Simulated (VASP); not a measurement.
# Pb (Fd-3m) in VASP: single point with LDA

Aim: the single point of Pb with LDA.

All numbers are computed with VASP 6.6.1; they aren't measurements. Logs are shortened: lines on timing, memory, paths and dates and some standing lists are left out, and cuts for length are marked.

**1. The cell of the first run**

It takes space group Fd-3m (No. 227, cubic). The conventional cell has a = 6.878 Å, b = 6.878 Å, c = 6.878 Å, α = 90.00°, β = 90.00°, γ = 90.00°. Within 3.9 Å of Pb (site symmetry -43m) lie 4 Pb at 2.98 Å.

This isn't the form of Pb at room conditions, which is fcc.

**2. Single point, LDA**

Contents of INCAR:

```
SYSTEM = Pb
ALGO = Normal ; EDIFF = 1E-6
ENCUT = 500 ; GGA_COMPAT = .FALSE.
ISIF = 2 ; ISMEAR = 0
LASPH = .TRUE. ; LCHARG = .FALSE.
LREAL = .FALSE. ; LWAVE = .FALSE.
NBANDS = 21 ; NELM = 120
PREC = Accurate ; SIGMA = 0.15
```

Contents of KPOINTS:

```
k-points
0
G
  14 14 14
  0 0 0
```

Contents of POSCAR:

```
Pb
1.0
    0.0000000000      3.4390000555      3.4390000555
    3.4390000555      0.0000000000      3.4390000555
    3.4390000555      3.4390000555      0.0000000000
Pb
2
Direct
    0.5000000000      0.5000000000      0.5000000000
    0.7500000000      0.7500000000      0.7500000000
```

Potentials or basis: VASP PAW LDA potentials, release 64 (Pb_d).

Launch:

```console
$ cat potpaw_LDA.64/Pb_d/POTCAR > POTCAR
$ mpirun -np 1 vasp_std > vasp.out
```

OUTCAR:

```text
SYSTEM = Pb
   EDIFF = 1E-6
   ENCUT = 500
   ISIF = 2
   ISMEAR = 0
   LASPH = .TRUE.
   LREAL = .FALSE.
   NELM = 120
   PREC = Accurate

 ion  position               nearest neighbor table
   1  0.500  0.500  0.500-   2 2.98   2 2.98   2 2.98   2 2.98
   2  0.750  0.750  0.750-   1 2.98   1 2.98   1 2.98   1 2.98

  LATTYP: Found a face centered cubic cell.
 ALAT       =     6.8780001110

  Lattice vectors:

 A1 = (   0.0000000000,   3.4390000555,   3.4390000555)
 A2 = (   3.4390000555,   0.0000000000,   3.4390000555)
 A3 = (   3.4390000555,   3.4390000555,   0.0000000000)

Analysis of symmetry for initial positions (statically):
=====================================================================
 Subroutine PRICEL returns:
 Original cell was already a primitive cell.

 Routine SETGRP: Setting up the symmetry group for a
 face centered cubic supercell.

 Subroutine GETGRP returns: Found 48 space group operations
 (whereof 24 operations were pure point group operations)
 out of a pool of 48 trial point group operations.

The static configuration has the point symmetry T_d .
 The point group associated with its full space group is O_h .

Analysis of symmetry for dynamics (positions and initial velocities):
=====================================================================
 Subroutine PRICEL returns:
 Original cell was already a primitive cell.

 Routine SETGRP: Setting up the symmetry group for a
 face centered cubic supercell.

 Subroutine GETGRP returns: Found 48 space group operations
 (whereof 24 operations were pure point group operations)
 out of a pool of 48 trial point group operations.

The dynamic configuration has the point symmetry T_d .
 The point group associated with its full space group is O_h .

 Subroutine INISYM returns: Found 48 space group operations
 (whereof 24 operations are pure point group operations),
 and found     1 'primitive' translations

----------------------------------------------------------------------------------------

                                     Primitive cell

  volume of cell :      81.3442

  direct lattice vectors                    reciprocal lattice vectors
     0.000000000  3.439000056  3.439000056    -0.145391100  0.145391100  0.145391100
     3.439000056  0.000000000  3.439000056     0.145391100 -0.145391100  0.145391100
     3.439000056  3.439000056  0.000000000     0.145391100  0.145391100 -0.145391100

  length of vectors
     4.863480519  4.863480519  4.863480519     0.251824772  0.251824772  0.251824772

  position of ions in fractional coordinates (direct lattice)
     0.500000000  0.500000000  0.500000000
     0.750000000  0.750000000  0.750000000

  ion indices of the primitive-cell ions
   primitive index   ion index
                 1           1
                 2           2

----------------------------------------------------------------------------------------

 KPOINTS: k-points

Automatic generation of k-mesh.
 Grid dimensions read from file:
 generate k-points for:   14   14   14

 Generating k-lattice:

  Cartesian coordinates                     Fractional coordinates (reciprocal lattice)
    -0.010385079  0.010385079  0.010385079     0.071428571  0.000000000  0.000000000
     0.010385079 -0.010385079  0.010385079     0.000000000  0.071428571  0.000000000
     0.010385079  0.010385079 -0.010385079     0.000000000  0.000000000  0.071428571

  Length of vectors
     0.017987484  0.017987484  0.017987484

  Shift w.r.t. Gamma in fractional coordinates (k-lattice)
     0.000000000  0.000000000  0.000000000

 Subroutine IBZKPT returns following result:
 ===========================================

 Found    104 irreducible k-points:

 Following reciprocal coordinates:
            Coordinates               Weight
  0.000000  0.000000  0.000000      1.000000
  0.071429  0.000000  0.000000      8.000000
  0.142857  0.000000  0.000000      8.000000
  0.214286  0.000000  0.000000      8.000000
  0.285714  0.000000  0.000000      8.000000
  0.357143  0.000000  0.000000      8.000000
[... 16 lines left out ...]
  0.214286  0.142857  0.000000     24.000000
  0.285714  0.142857  0.000000     24.000000
 [... further k-points ...]
   k-points           NKPTS =    104   k-points in BZ     NKDIM =    104   number of bands    NBANDS=     21
   number of dos      NEDOS =    301   number of ions     NIONS =      2
   total plane-waves  NPLWV =  46656
   dimension x,y,z NGX =    36 NGY =   36 NGZ =   36
   dimension x,y,z NGXF=    72 NGYF=   72 NGZF=   72
   ions per type =               2
   NGX,Y,Z   is equivalent  to a cutoff of  12.31, 12.31, 12.31 a.u.
   NGXF,Y,Z  is equivalent  to a cutoff of  24.61, 24.61, 24.61 a.u.
 SYSTEM =  Pb
   PREC   = accura    normal or accurate (medium, high low for compatibility)
   ISTART =      0    job   : 0-new  1-cont  2-samecut
   ICHARG =      2    charge: 1-file 2-atom 10-const
   ISPIN  =      1    spin polarized calculation?
   LNONCOLLINEAR =      F non collinear calculations
   LSORBIT =      F    spin-orbit coupling
   LASPH  =      T    aspherical Exc in radial PAW
   ENCUT  =  500.0 eV  36.75 Ry    6.06 a.u.   8.87  8.87  8.87*2*pi/ulx,y,z
   NELM   =    120;   NELMIN=  2; NELMDL= -5     # of ELM steps
   EDIFF  = 0.1E-05   stopping-criterion for ELM
   LREAL  =      F    real-space projection
   EDIFFG = 0.1E-04   stopping-criterion for IOM
   NSW    =      0    number of steps for IOM
   IBRION =     -1    ionic relax: 0-MD 1-quasi-New 2-CG
   NFREE  =      0    steps in history (QN), initial steepest desc. (CG)
   ISIF   =      2    stress and relaxation
   ISYM   =      2    0-nonsym 1-usesym 2-fastsym
   POTIM  = 0.5000    time-step for ionic-motion
   TEBEG  =    0.0;   TEEND  =   0.0 temperature during run
   PSTRESS=    0.0 pullay stress
   NELECT =      28.0000    total number of electrons
   NUPDOWN=      -1.0000    fix difference up-down
   EMIN   =  10.00;   EMAX   =-10.00  energy-range for DOS
   EFERMI =   0.00;   METHOD = LEGACY
   ISMEAR =     0;   SIGMA  =   0.15  broadening in eV -4-tet -1-fermi 0-gaus
   EFERMI_NEDOS =   21; number of points for ismear=-14 and -15
   IALGO  =     38    algorithm
   IMIX   =      4    mixing-type and parameters
     AMIX     =   0.40;   BMIX     =  1.00
     AMIX_MAG =   1.60;   BMIX_MAG =  1.00
  volume/ion in A,a.u.               =      40.67       274.47
  Fermi-wavevector in a.u.,A,eV,Ry     =   1.147322  2.168124 17.909999  1.316348
  Thomas-Fermi vector in A             =   2.284002
   LORBIT       =      0    0 simple, 1 ext, 2 COOP (PROOUT), +10 PAW based schemes
   GGA     = CA    functional components
   LHFCALC =     F    Hartree Fock is set to
   AEXX    =    0.0000 exact exchange contribution
   IVDW    =     0    specifies the selected vdW correction
   LEPSILON=     F    determine dielectric tensor
   LRPA    =     F    only Hartree local field effects (RPA)
 non-spin polarized calculation
 Gauss-broadening in eV      SIGMA  =   0.15
  energy-cutoff  :      500.00
  volume of cell :       81.34
 maximum number of plane-waves:      2085
   NGX = 17   NGY = 17   NGZ = 17

 number of electron      28.0000001 magnetization

 Free energy of the ion-electron system (eV)
  ---------------------------------------------------
  ext. energy  EPLUGINS =         0.00000000
  ---------------------------------------------------
  free energy    TOTEN  =        -7.88787782 eV

  energy without entropy =       -7.88097495  energy(sigma->0) =       -7.88442638

 E-fermi :   3.9851     XC(G=0):  -8.7643

 val. band max:        3.9404521064   @ k =  -0.3571   0.0714   0.0000
 cond. band min:       4.0137474788   @ k =  -0.1429   0.1429   0.0000
 fundamental gap:      0.0732953724
 Fermi energy:         3.9850572009

 k-point     1 :       0.0000    0.0000    0.0000
  band No.  band energies     occupation
      1     -13.1063      2.00000
      2     -13.1063      2.00000
      3     -13.1063      2.00000
      4     -13.0262      2.00000
      5     -13.0262      2.00000
      6     -12.5941      2.00000
[... 13 lines left out ...]
     20      11.9883      0.00000
     21      11.9883      0.00000

 k-point     2 :       0.0714    0.0000    0.0000
  band No.  band energies     occupation
      1     -13.1124      2.00000
      2     -13.1124      2.00000
      3     -13.1051      2.00000
      4     -13.0179      2.00000
      5     -13.0179      2.00000
      6     -12.6058      2.00000
[... 13 lines left out ...]
     20      11.6349      0.00000
     21      11.6380      0.00000

 k-point     3 :       0.1429    0.0000    0.0000
  band No.  band energies     occupation
      1     -13.1247      2.00000
      2     -13.1247      2.00000
      3     -13.1016      2.00000
      4     -12.9993      2.00000
      5     -12.9993      2.00000
      6     -12.6245      2.00000
[... 13 lines left out ...]
     20      11.2764      0.00000
     21      11.2764      0.00000

 k-point     4 :       0.2143    0.0000    0.0000
  band No.  band energies     occupation
      1     -13.1366      2.00000
      2     -13.1366      2.00000
      3     -13.0965      2.00000
      4     -12.9791      2.00000
      5     -12.9791      2.00000
      6     -12.6418      2.00000
[... 13 lines left out ...]
     20      11.1332      0.00000
     21      11.1332      0.00000

 k-point     5 :       0.2857    0.0000    0.0000
  band No.  band energies     occupation
      1     -13.1455      2.00000
      2     -13.1455      2.00000
      3     -13.0908      2.00000
      4     -12.9620      2.00000
      5     -12.9620      2.00000
      6     -12.6550      2.00000
[... 13 lines left out ...]
     20      11.2587      0.00000
     21      11.2587      0.00000
[... 382 lines left out ...]
     20      11.1590      0.00000
     21      11.2310      0.00000

 k-point    22 :       0.1429    0.1429    0.0000
  band No.  band energies     occupation
      1     -13.1219      2.00000
      2     -13.1209      2.00000
      3     -13.1209      2.00000
      4     -13.0032      2.00000
      5     -12.9705      2.00000
      6     -12.6835      2.00000
[... 13 lines left out ...]
     20      10.1425      0.00000
     21      12.4598      0.00000

 k-point    23 :       0.2143    0.1429    0.0000
  band No.  band energies     occupation
      1     -13.1382      2.00000
      2     -13.1295      2.00000
      3     -13.1120      2.00000
      4     -12.9881      2.00000
      5     -12.9470      2.00000
      6     -12.7117      2.00000
[... 13 lines left out ...]
     20      10.1333      0.00000
     21      12.2398      0.00000

 k-point    24 :       0.2857    0.1429    0.0000
  band No.  band energies     occupation
      1     -13.1544      2.00000
      2     -13.1392      2.00000
      3     -13.0979      2.00000
      4     -12.9697      2.00000
      5     -12.9255      2.00000
      6     -12.7335      2.00000
[... 13 lines left out ...]
     20      10.8426      0.00000
     21      12.1642      0.00000

 [... further k-points ...]

------------------------ aborting loop because EDIFF is reached ----------------------------------------

  FORCE on cell =-STRESS in cart. coord.  units (eV):
  Direction    XX          YY          ZZ          XY          YZ          ZX
  --------------------------------------------------------------------------------------
  -------------------------------------------------------------------------------------
  Total       -0.3651097     -0.3651097     -0.3651097     -0.0000000     -0.0000000     -0.0000000
  in kB       -7.1913006     -7.1913006     -7.1913006     -0.0000000     -0.0000000     -0.0000000
  external PRESSURE =      -7.1913006 kB  Pullay stress =       0.0000000 kB

 VOLUME and BASIS-vectors are now :
 -----------------------------------------------------------------------------
  energy-cutoff  :      500.00
  volume of cell :       81.34
      direct lattice vectors                 reciprocal lattice vectors
     0.000000000  3.439000056  3.439000056    -0.145391100  0.145391100  0.145391100
     3.439000056  0.000000000  3.439000056     0.145391100 -0.145391100  0.145391100
     3.439000056  3.439000056  0.000000000     0.145391100  0.145391100 -0.145391100

 POSITION                                       TOTAL-FORCE (eV/Angst)
 -----------------------------------------------------------------------------------
      3.43900      3.43900      3.43900        -0.000000     -0.000000     -0.000000
      5.15850      5.15850      5.15850         0.000000      0.000000      0.000000
 -----------------------------------------------------------------------------------
    total drift:                                0.000000      0.000000      0.000000

  FREE ENERGIE OF THE ION-ELECTRON SYSTEM (eV)
  ---------------------------------------------------
  free  energy   TOTEN  =        -7.8878778204 eV

  energy  without entropy=       -7.8809749477  energy(sigma->0) =       -7.88442638
```

It took 73 s on 1 thread of Intel Xeon (Emerald Rapids), shared host; peak memory 0.26 GiB.

What came out:

| Property | Result |
| --- | --- |
| Free energy | -7.8879 eV |
| Pressure | -0.7 GPa |
| Band gap on the k mesh | zero (bands 14 and 15 overlap by 1.15 eV) |

Levels at points of the mesh, in eV from the Fermi level:
```csv
k point,band 10,band 11,band 12,band 13,band 14,band 15,band 16,band 17,band 18,band 19
"(0.00, 0.00, 0.00)",-16.55,-11.09,-3.89,0.46,0.46,0.46,2.46,2.46,2.46,4.10
"(0.50, 0.00, 0.00)",-16.49,-9.74,-7.06,-0.93,-0.69,-0.69,3.58,3.58,5.44,7.28
"(0.50, 0.50, 0.00)",-16.46,-8.44,-8.44,-1.92,-1.92,0.89,0.89,7.20,7.20,8.21
```

Caveat: spin-orbit coupling is left out, which moves the levels of the heavy elements.

The gap in the log of VASP goes by the Fermi energy; the results here count the filled bands.